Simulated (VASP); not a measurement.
Here is a VASP 6.6.1 calculation.

Contents of INCAR:

```
SYSTEM = K
PREC = Accurate
ENCUT = 600
EDIFF = 1E-7
ISMEAR = 0
SIGMA = 0.1
LREAL = .FALSE.
LASPH = .TRUE.
NELM = 60
ALGO = Fast
ISIF = 3
LWAVE = .FALSE.
LCHARG = .FALSE.
GGA = CA
IBRION = 2
NSW = 100
EDIFFG = -0.002
```

KPOINTS

```
Automatic mesh
0
G
  12 12 12
  0 0 0
```

Contents of POSCAR:

```
K
1.0
   -2.6180000000      2.6180000000      2.6180000000
    2.6180000000     -2.6180000000      2.6180000000
    2.6180000000      2.6180000000     -2.6180000000
K
1
Direct
    0.0000000000      0.0000000000      0.0000000000
```

Potentials or basis: VASP PAW LDA potentials, release 64 (K_sv).

The run is started by

```console
$ cat potpaw_LDA.64/K_sv/POTCAR > POTCAR
$ mpirun -np 1 vasp_std > vasp.out
```

Problem. Estimate the band gap on the k mesh.

Solution. Zero (an odd number of electrons rules out a gap without spin polarisation).

Problem. Predict the relaxed cell.

Solution. a = 4.368 Å, b = 4.368 Å, c = 4.368 Å, α = 109.47°, β = 109.47°, γ = 109.47°.

Final structure:
```xyz
1
Lattice="-2.5221 2.5221 2.5221 2.5221 -2.5221 2.5221 2.5221 2.5221 -2.5221" Properties=species:S:1:pos:R:3 pbc="T T T"
K     2.5221    2.5221   -2.5221
```

LDA usually gives volumes a few per cent too small. Zero-point motion and thermal expansion aren't in these numbers.

Run time: the LDA cell relaxation behind this took 2.7 min (wall time) on one MPI rank of Intel Xeon 8481C. The host was shared, so the time is rough.
